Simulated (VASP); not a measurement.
# Ti (Im-3m) in VASP: notebook, part 2 of 2

VASP 6.6.1. Earlier steps stand in the parts before.

## (3) Single point, PBE, collinear spin (14.92 Å³/atom)

This run uses another cell than the first one, of 14.92 Å³/atom.

File INCAR:

```
SYSTEM = Ti
PREC = Accurate
ENCUT = 520
EDIFF = 1E-6
ISMEAR = 0
SIGMA = 0.15
LREAL = .FALSE.
LASPH = .TRUE.
NELM = 150
ALGO = Fast
ISIF = 2
LWAVE = .FALSE.
LCHARG = .FALSE.
ISPIN = 2
MAGMOM = 0.1
LORBIT = 11
NUPDOWN = 0.1
LMAXMIX = 4
GGA = PE
NBANDS = 16
```

File KPOINTS:

```
regular mesh
0
G
  22 22 22
  0 0 0
```

File POSCAR:

```
Ti
1.0
   -1.5509532811      1.5509532811      1.5509532811
    1.5509532811     -1.5509532811      1.5509532811
    1.5509532811      1.5509532811     -1.5509532811
Ti
1
Direct
    0.0000000000      0.0000000000      0.0000000000
```

Potentials or basis: VASP PAW PBE potentials, release 64 (Ti_sv).

On the command line:

```console
$ cat potpaw_PBE.64/Ti_sv/POTCAR > POTCAR
$ mpirun -np 1 vasp_std > vasp.out
```

OUTCAR:

```text
SYSTEM = Ti
   PREC = Accurate
   ENCUT = 520
   EDIFF = 1E-6
   ISMEAR = 0
   LREAL = .FALSE.
   LASPH = .TRUE.
   NELM = 150
   ISIF = 2
   ISPIN = 2
   LORBIT = 11
   NUPDOWN = 0.1
   GGA = PE

 ion  position               nearest neighbor table
   1  0.000  0.000  0.000-

  LATTYP: Found a body centered cubic cell.
 ALAT       =     3.1019065622

  Lattice vectors:

 A1 = (  -1.5509532811,   1.5509532811,   1.5509532811)
 A2 = (   1.5509532811,  -1.5509532811,   1.5509532811)
 A3 = (   1.5509532811,   1.5509532811,  -1.5509532811)

Analysis of symmetry for initial positions (statically):
=====================================================================
 Subroutine PRICEL returns:
 Original cell was already a primitive cell.

 Routine SETGRP: Setting up the symmetry group for a
 body centered cubic supercell.

 Subroutine GETGRP returns: Found 48 space group operations
 (whereof 48 operations were pure point group operations)
 out of a pool of 48 trial point group operations.
[... 192 lines left out ...]
      6      10.8351      0.00000
[... 435 lines left out ...]
      5       4.9142      1.00000
      6      10.2547      0.00000
[... 8 lines left out ...]
     15      33.9867      0.00000
     16      37.1910      0.00000

 [... further k-points ...]

 spin component 2

 k-point     1 :       0.0000    0.0000    0.0000
  band No.  band energies     occupation
      1     -46.4645      1.00000
      2     -22.0932      1.00000
      3     -22.0932      1.00000
      4     -22.0932      1.00000
      5       3.5617      1.00000
      6      10.9191      0.00000
[... 435 lines left out ...]
      5       4.9949      1.00000
      6      10.3382      0.00000
[... 8 lines left out ...]
     15      34.0547      0.00000
     16      37.2732      0.00000

 [... further k-points ...]

------------------------ aborting loop because EDIFF is reached ----------------------------------------

  FORCE on cell =-STRESS in cart. coord.  units (eV):
  Direction    XX          YY          ZZ          XY          YZ          ZX
  --------------------------------------------------------------------------------------
  -------------------------------------------------------------------------------------
  Total        1.7807466      1.7807466      1.7807466      0.0000000      0.0000000     -0.0000000
  in kB      191.1862077    191.1862077    191.1862077      0.0000000      0.0000000     -0.0000000
  external PRESSURE =     191.1862077 kB  Pullay stress =       0.0000000 kB

 VOLUME and BASIS-vectors are now :
 -----------------------------------------------------------------------------
  energy-cutoff  :      520.00
  volume of cell :       14.92
      direct lattice vectors                 reciprocal lattice vectors
    -1.550953281  1.550953281  1.550953281     0.000000000  0.322382374  0.322382374
     1.550953281 -1.550953281  1.550953281     0.322382374  0.000000000  0.322382374
     1.550953281  1.550953281 -1.550953281     0.322382374  0.322382374  0.000000000

 POSITION                                       TOTAL-FORCE (eV/Angst)
 -----------------------------------------------------------------------------------
      0.00000      0.00000      0.00000         0.000000      0.000000      0.000000
 -----------------------------------------------------------------------------------
    total drift:                                0.000000     -0.000000      0.000000

  FREE ENERGIE OF THE ION-ELECTRON SYSTEM (eV)
  ---------------------------------------------------
  free  energy   TOTEN  =        -7.6118063781 eV

  energy  without entropy=       -7.5910383040  energy(sigma->0) =       -7.60142234

 total charge

# of ion       s       p       d       tot
------------------------------------------
    1        2.275   6.135   2.059  10.470

 magnetization (x)

# of ion       s       p       d       tot
------------------------------------------
    1        0.001   0.008   0.064   0.072
```

OSZICAR:

```text
N       E                     dE             d eps       ncg     rms          rms(c)
DAV:   1     0.868712641844E+02    0.86871E+02   -0.56888E+03 21312   0.886E+02
DAV:   2    -0.458268978722E+01   -0.91454E+02   -0.87358E+02 23456   0.249E+02
DAV:   3    -0.828876258577E+01   -0.37061E+01   -0.36841E+01 24440   0.508E+01
DAV:   4    -0.835327085765E+01   -0.64508E-01   -0.64489E-01 25352   0.616E+00
DAV:   5    -0.835436611030E+01   -0.10953E-02   -0.10952E-02 24440   0.702E-01    0.976E+00
RMM:   6    -0.758649839042E+01    0.76787E+00   -0.60859E-01 26808   0.765E+00    0.273E+00
RMM:   7    -0.758876594105E+01   -0.22676E-02   -0.13292E-01 28417   0.289E+00    0.130E+00
RMM:   8    -0.761093223087E+01   -0.22166E-01   -0.97493E-02 31111   0.242E+00    0.434E-01
RMM:   9    -0.761155046037E+01   -0.61823E-03   -0.13435E-02 31689   0.846E-01    0.167E-01
RMM:  10    -0.761182392794E+01   -0.27347E-03   -0.38000E-03 32359   0.416E-01    0.116E-01
RMM:  11    -0.761170895352E+01    0.11497E-03   -0.17828E-03 30973   0.344E-01    0.102E-01
RMM:  12    -0.761178273628E+01   -0.73783E-04   -0.43581E-04 30835   0.122E-01    0.486E-02
RMM:  13    -0.761180108414E+01   -0.18348E-04   -0.74824E-05 29053   0.437E-02    0.235E-02
RMM:  14    -0.761180001236E+01    0.10718E-05   -0.22865E-05 24613   0.196E-02    0.289E-02
RMM:  15    -0.761180392530E+01   -0.39129E-05   -0.10658E-05 24088   0.213E-02    0.116E-02
RMM:  16    -0.761180665002E+01   -0.27247E-05   -0.70215E-06 23218   0.191E-02    0.239E-03
RMM:  17    -0.761180637812E+01    0.27190E-06   -0.11105E-06 18600   0.504E-03
   1 F= -.76118064E+01 E0= -.76014223E+01  d E =-.207681E-01  mag=     0.1000
```

stdout:

```text
POSCAR found type information on POSCAR Ti
 POSCAR found :  1 types and       1 ions
 scaLAPACK will be used
 LDA part: xc-table for (Slater+PW92), standard interpolation
 POSCAR, INCAR and KPOINTS ok, starting setup
 FFT: planning ... GRIDC
 FFT: planning ... GRID_SOFT
 FFT: planning ... GRID
 WAVECAR not read
 entering main loop
WARNING in EDDRMM: call to ZHEGV failed, returncode =   8  4     10
WARNING in EDDRMM: call to ZHEGV failed, returncode =   8  4     11
WARNING in EDDRMM: call to ZHEGV failed, returncode =   8  4     14
WARNING in EDDRMM: call to ZHEGV failed, returncode =   6  3      8
WARNING in EDDRMM: call to ZHEGV failed, returncode =   6  3     12
WARNING in EDDRMM: call to ZHEGV failed, returncode =   8  4     15
WARNING in EDDRMM: call to ZHEGV failed, returncode =   8  4      5
```

Run time: 94 s. Hardware: 1 thread of Intel Xeon 6975P-C (Granite Rapids), shared host; peak memory 0.22 GiB.

Results:

```
Free energy                                           : -7.6118 eV
Pressure                                              : 19.1 GPa
Net moment                                            : 0.10 μB per cell
Site moments                                          : Ti +0.07 μB
Valence electrons inside the program's atomic spheres : Ti 10.47
```

Caveat: the cell stands under pressure; the total moment is fixed, so each spin has its own Fermi level and the state may be an excited one.
